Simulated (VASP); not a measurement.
# GaN in VASP: single point with HSE06

Aim: the single point of GaN with HSE06.

Program: VASP 6.6.1. These are calculated values, not measurements. Logs are shortened: lines on timing, memory, paths and dates and some standing lists are left out, and cuts for length are marked.

## (1) The cell of the first run

The cell holds a slab with vacuum, 2 atoms: a = 3.174 Å, b = 3.174 Å, c = 21.340 Å, α = 90.00°, β = 90.00°, γ = 120.00°.

## (2) Single point, HSE06

Input file POSCAR:

```
GaN
1.0
    3.1740549763      0.0000000000      0.0000000000
   -1.5870274881      2.7488122425      0.0000000000
    0.0000000000      0.0000000000     21.3400000000
Ga N
1 1
Direct
    0.3333333333      0.6666666667      0.6473977007
    0.0000000000      0.0000000000      0.6479018420
```

Input file INCAR.step1:

```
SYSTEM = GaN
  PREC = Accurate
  ENCUT = 520
  EDIFF = 1E-5
  ISMEAR = 0
  SIGMA = 0.04
  LREAL = .FALSE.
  LASPH = .TRUE.
  NELM = 120
  ALGO = Normal
  ISIF = 2
  LWAVE = .TRUE.
  LCHARG = .FALSE.
  LDIPOL = .TRUE.
  IDIPOL = 3
  DIPOL = 0.5 0.5 0.648
  NBANDS = 16
  GGA = PE
  GGA_COMPAT = .FALSE.
  NELMDL = -8
```

Input file INCAR.step2:

```
SYSTEM = GaN
  PREC = Accurate
  ENCUT = 520
  EDIFF = 1E-6
  ISMEAR = 0
  SIGMA = 0.04
  LREAL = .FALSE.
  LASPH = .TRUE.
  NELM = 120
  ALGO = Normal
  ISIF = 2
  LWAVE = .FALSE.
  LCHARG = .FALSE.
  LDIPOL = .TRUE.
  IDIPOL = 3
  DIPOL = 0.5 0.5 0.648
  GGA = PE
  LHFCALC = .TRUE.
  HFSCREEN = 0.2079
  PRECFOCK = Normal
  NBANDS = 16
  ISTART = 1
  GGA_COMPAT = .FALSE.
```

Input file KPOINTS:

```
Automatic mesh
0
G
  6 6 1
  0 0 0
```

Potentials or basis: VASP PAW PBE potentials, release 64 (Ga_d, N).

Command:

```sh
$ cat potpaw_PBE.64/Ga_d/POTCAR potpaw_PBE.64/N/POTCAR > POTCAR
$ cp INCAR.step1 INCAR
$ mpirun -np 1 vasp_std > vasp.out
$ cp INCAR.step2 INCAR
$ mpirun -np 1 vasp_std > vasp.out
```

OUTCAR:

```text
SYSTEM = GaN
   PREC = Accurate
   ENCUT = 520
   EDIFF = 1E-6
   ISMEAR = 0
   LREAL = .FALSE.
   LASPH = .TRUE.
   NELM = 120
   ISIF = 2
   GGA = PE
   LHFCALC = .TRUE.
   HFSCREEN = 0.2079
   PRECFOCK = Normal
   ISTART = 1

 ion  position               nearest neighbor table
   1  0.333  0.667  0.647-   2 1.83   2 1.83   2 1.83
   2  0.000  0.000  0.648-   1 1.83   1 1.83   1 1.83

  LATTYP: Found a hexagonal cell.
 ALAT       =     3.1740549763
 C/A-ratio  =     6.7232609893

  Lattice vectors:

 A1 = (   3.1740549763,   0.0000000000,   0.0000000000)
 A2 = (  -1.5870274881,   2.7488122425,   0.0000000000)
 A3 = (   0.0000000000,   0.0000000000,  21.3400000000)

Analysis of symmetry for initial positions (statically):
=====================================================================
 Subroutine PRICEL returns:
 Original cell was already a primitive cell.

 Routine SETGRP: Setting up the symmetry group for a
 hexagonal supercell.

 Subroutine GETGRP returns: Found  6 space group operations
 (whereof  6 operations were pure point group operations)
 out of a pool of 24 trial point group operations.

The static configuration has the point symmetry C_3v.

Analysis of symmetry for dynamics (positions and initial velocities):
=====================================================================
 Subroutine PRICEL returns:
 Original cell was already a primitive cell.

 Routine SETGRP: Setting up the symmetry group for a
 hexagonal supercell.

 Subroutine GETGRP returns: Found  6 space group operations
 (whereof  6 operations were pure point group operations)
 out of a pool of 24 trial point group operations.

The dynamic configuration has the point symmetry C_3v.

 Subroutine INISYM returns: Found  6 space group operations
 (whereof  6 operations are pure point group operations),
 and found     1 'primitive' translations

----------------------------------------------------------------------------------------

                                     Primitive cell

  volume of cell :     186.1890

  direct lattice vectors                    reciprocal lattice vectors
     3.174054976  0.000000000  0.000000000     0.315054404  0.181896745  0.000000000
    -1.587027488  2.748812243  0.000000000     0.000000000  0.363793490  0.000000000
     0.000000000  0.000000000 21.340000000     0.000000000  0.000000000  0.046860356

  length of vectors
     3.174054976  3.174054976 21.340000000     0.363793490  0.363793490  0.046860356

  position of ions in fractional coordinates (direct lattice)
     0.333333333  0.666666667  0.647397701
     0.000000000  0.000000000  0.647901842

  ion indices of the primitive-cell ions
   primitive index   ion index
                 1           1
                 2           2

----------------------------------------------------------------------------------------

 KPOINTS: Automatic mesh

Automatic generation of k-mesh.
 Grid dimensions read from file:
 generate k-points for:    6    6    1

 Generating k-lattice:

  Cartesian coordinates                     Fractional coordinates (reciprocal lattice)
     0.052509067  0.030316124  0.000000000     0.166666667  0.000000000  0.000000000
     0.000000000  0.060632248  0.000000000     0.000000000  0.166666667  0.000000000
     0.000000000  0.000000000  0.046860356     0.000000000  0.000000000  1.000000000

  Length of vectors
     0.060632248  0.060632248  0.046860356

  Shift w.r.t. Gamma in fractional coordinates (k-lattice)
     0.000000000  0.000000000  0.000000000

 Subroutine IBZKPT returns following result:
 ===========================================

 Found      7 irreducible k-points:

 Following reciprocal coordinates:
            Coordinates               Weight
  0.000000  0.000000  0.000000      1.000000
  0.166667  0.000000  0.000000      6.000000
  0.333333  0.000000  0.000000      6.000000
  0.500000  0.000000  0.000000      3.000000
  0.166667  0.166667  0.000000      6.000000
  0.333333  0.166667  0.000000     12.000000
  0.333333  0.333333  0.000000      2.000000
   k-points           NKPTS =      7   k-points in BZ     NKDIM =     36   number of bands    NBANDS=     16
   number of dos      NEDOS =    301   number of ions     NIONS =      2
   total plane-waves  NPLWV =  92160
   dimension x,y,z NGX =    24 NGY =   24 NGZ =  160
   dimension x,y,z NGXF=    48 NGYF=   48 NGZF=  320
   ions per type =               1   1
   NGX,Y,Z   is equivalent  to a cutoff of  12.57, 12.57, 12.46 a.u.
   NGXF,Y,Z  is equivalent  to a cutoff of  25.14, 25.14, 24.93 a.u.
 SYSTEM =  GaN
   PREC   = accura    normal or accurate (medium, high low for compatibility)
   ISTART =      1    job   : 0-new  1-cont  2-samecut
   ICHARG =      0    charge: 1-file 2-atom 10-const
   ISPIN  =      1    spin polarized calculation?
   LNONCOLLINEAR =      F non collinear calculations
   LSORBIT =      F    spin-orbit coupling
   LASPH  =      T    aspherical Exc in radial PAW
   ENCUT  =  520.0 eV  38.22 Ry    6.18 a.u.   5.90  5.90 39.68*2*pi/ulx,y,z
   NELM   =    120;   NELMIN=  2; NELMDL=  0     # of ELM steps
   EDIFF  = 0.1E-05   stopping-criterion for ELM
   LREAL  =      F    real-space projection
   EDIFFG = 0.1E-04   stopping-criterion for IOM
   NSW    =      0    number of steps for IOM
   IBRION =     -1    ionic relax: 0-MD 1-quasi-New 2-CG
   NFREE  =      0    steps in history (QN), initial steepest desc. (CG)
   ISIF   =      2    stress and relaxation
   ISYM   =      3    0-nonsym 1-usesym 2-fastsym
   POTIM  = 0.5000    time-step for ionic-motion
   TEBEG  =    0.0;   TEEND  =   0.0 temperature during run
   PSTRESS=    0.0 pullay stress
   NELECT =      18.0000    total number of electrons
   NUPDOWN=      -1.0000    fix difference up-down
   EMIN   =  10.00;   EMAX   =-10.00  energy-range for DOS
   EFERMI =   0.00;   METHOD = LEGACY
   ISMEAR =     0;   SIGMA  =   0.04  broadening in eV -4-tet -1-fermi 0-gaus
   EFERMI_NEDOS =   21; number of points for ismear=-14 and -15
   IALGO  =     38    algorithm
   IMIX   =      1    mixing-type and parameters
     AMIX     =   0.40;   BMIX     =  1.00
     AMIX_MAG =   1.60;   BMIX_MAG =  1.00
  volume/ion in A,a.u.               =      93.09       628.23
  Fermi-wavevector in a.u.,A,eV,Ry     =   0.751359  1.419863  7.681045  0.564541
  Thomas-Fermi vector in A             =   1.848322
   LORBIT       =      0    0 simple, 1 ext, 2 COOP (PROOUT), +10 PAW based schemes
   GGA     = PE    functional components
   LHFCALC =     T    Hartree Fock is set to
   PRECFOCK=normal    Normal, Fast or Accurate (Low or Medium for compatibility)
   ENCUT4O =  -1.0   cutoff for four orbital integrals eV
   NKREDX  =     1    reduce k-point grid by
   NKREDY  =     1    reduce k-point grid by
   NKREDZ  =     1    reduce k-point grid by
   AEXX    =    0.2500 exact exchange contribution
   HFSCREEN=    0.2079 screening length (either q_TF or 0.3 A-1)
   HFSCREENC=   0.2079 screening length for correlation (either q_TF or 0.3 A-1)
   ENCUTFOCK=  -1.0 apply spherical cutoff to Coloumb kernel
   IVDW    =     0    specifies the selected vdW correction
   LEPSILON=     F    determine dielectric tensor
   LRPA    =     F    only Hartree local field effects (RPA)
 non-spin polarized calculation
 Gauss-broadening in eV      SIGMA  =   0.04
  energy-cutoff  :      520.00
  volume of cell :      186.19
 maximum number of plane-waves:      5040
 NGX is ok and might be reduce to    24
  NGX = 18; NGY = 18; NGZ =126

 number of electron      18.0000002 magnetization

 dipolmoment           0.000000      0.000000      0.003640 electrons x Angstroem

 Free energy of the ion-electron system (eV)
  ---------------------------------------------------
  ext. energy  EPLUGINS =         0.00000000
  ---------------------------------------------------
  free energy    TOTEN  =       -13.96097872 eV

  energy without entropy =      -13.96097872  energy(sigma->0) =      -13.96097872

 E-fermi :  -4.5220     XC(G=0):  -1.8820

 val. band max:       -4.7747366310   @ k =   0.3333   0.3333   0.0000
 cond. band min:      -1.1694785787   @ k =   0.0000   0.0000   0.0000
 fundamental gap:      3.6052580523
 Fermi energy:        -4.5219714572

 k-point     1 :       0.0000    0.0000    0.0000
  band No.  band energies     occupation
      1     -21.8147      2.00000
      2     -20.1230      2.00000
      3     -20.1230      2.00000
      4     -19.8888      2.00000
      5     -19.8888      2.00000
      6     -18.9215      2.00000
[... 8 lines left out ...]
     15       2.9895      0.00000
     16       3.5116      0.00000

 k-point     2 :       0.1667    0.0000    0.0000
  band No.  band energies     occupation
      1     -21.6322      2.00000
      2     -20.1267      2.00000
      3     -20.0470      2.00000
      4     -19.9215      2.00000
      5     -19.8935      2.00000
      6     -18.7224      2.00000
[... 8 lines left out ...]
     15       3.6520      0.00000
     16       3.8080      0.00000

 k-point     3 :       0.3333    0.0000    0.0000
  band No.  band energies     occupation
      1     -21.3512      2.00000
      2     -20.0768      2.00000
      3     -19.9844      2.00000
      4     -19.9035      2.00000
      5     -19.8877      2.00000
      6     -18.0736      2.00000
[... 8 lines left out ...]
     15       4.6470      0.00000
     16       4.8422      0.00000

 k-point     4 :       0.5000    0.0000    0.0000
  band No.  band energies     occupation
      1     -21.2638      2.00000
      2     -20.0278      2.00000
      3     -20.0144      2.00000
      4     -19.9077      2.00000
      5     -19.8051      2.00000
      6     -17.5043      2.00000
[... 8 lines left out ...]
     15       6.0068      0.00000
     16       6.1559      0.00000

 k-point     5 :       0.1667    0.1667    0.0000
  band No.  band energies     occupation
      1     -21.4017      2.00000
      2     -20.1210      2.00000
      3     -19.9639      2.00000
      4     -19.9218      2.00000
      5     -19.9052      2.00000
      6     -18.2736      2.00000
[... 8 lines left out ...]
     15       4.3431      0.00000
     16       4.8598      0.00000

 k-point     6 :       0.3333    0.1667    0.0000
  band No.  band energies     occupation
      1     -21.2361      2.00000
      2     -20.0753      2.00000
      3     -20.0013      2.00000
      4     -19.9212      2.00000
      5     -19.8213      2.00000
      6     -17.4969      2.00000
[... 8 lines left out ...]
     15       5.8446      0.00000
     16       6.0144      0.00000

 k-point     7 :       0.3333    0.3333    0.0000
  band No.  band energies     occupation
      1     -21.1710      2.00000
      2     -20.0860      2.00000
      3     -19.9972      2.00000
      4     -19.9425      2.00000
      5     -19.8134      2.00000
      6     -17.1086      2.00000
[... 8 lines left out ...]
     15       7.3979      0.00000
     16       7.5718      0.00000

------------------------ aborting loop because EDIFF is reached ----------------------------------------

 vacuum level on the upper side and lower side of the slab       (xc-potential included)        -0.352        -0.428

  FORCE on cell =-STRESS in cart. coord.  units (eV):
  Direction    XX          YY          ZZ          XY          YZ          ZX
  --------------------------------------------------------------------------------------
  -------------------------------------------------------------------------------------
  Total        0.1883820      0.1883820     -0.0114967      0.0000000     -0.0000000      0.0000000
  in kB        1.6210489      1.6210489     -0.0989305      0.0000000     -0.0000000      0.0000000
  external PRESSURE =       1.0477224 kB  Pullay stress =       0.0000000 kB

 VOLUME and BASIS-vectors are now :
 -----------------------------------------------------------------------------
  energy-cutoff  :      520.00
  volume of cell :      186.19
      direct lattice vectors                 reciprocal lattice vectors
     3.174054976  0.000000000  0.000000000     0.315054404  0.181896745  0.000000000
    -1.587027488  2.748812243  0.000000000     0.000000000  0.363793490  0.000000000
     0.000000000  0.000000000 21.340000000     0.000000000  0.000000000  0.046860356

 POSITION                                       TOTAL-FORCE (eV/Angst)
 -----------------------------------------------------------------------------------
     -0.00000      1.83254     13.81547         0.000000      0.000000      0.051840
      0.00000      0.00000     13.82623        -0.000000      0.000000     -0.051840
 -----------------------------------------------------------------------------------
    total drift:                               -0.000006      0.000004      0.000521

  FREE ENERGIE OF THE ION-ELECTRON SYSTEM (eV)
  ---------------------------------------------------
  free  energy   TOTEN  =       -13.9609787220 eV

  energy  without entropy=      -13.9609787220  energy(sigma->0) =      -13.96097872

 vacuum level on the upper side and lower side of the slab         0.887         0.810
```

Wall time 33 min (1 thread of Oxide Virtual Turin-like, shared host); peak memory 0.39 GiB.

What came out:

```
Free energy            : -13.9610 eV
Largest force          : 0.052 eV/Å
Band gap on the k mesh : 3.61 eV (least direct gap 3.79 eV)
```

Forces on the atoms (eV/Å):
```
Ga   0.000  0.000  0.052
N    0.000  0.000 -0.052
```

Caveat: the PAW data sets were made with another functional, which shifts forces and pressure a little.
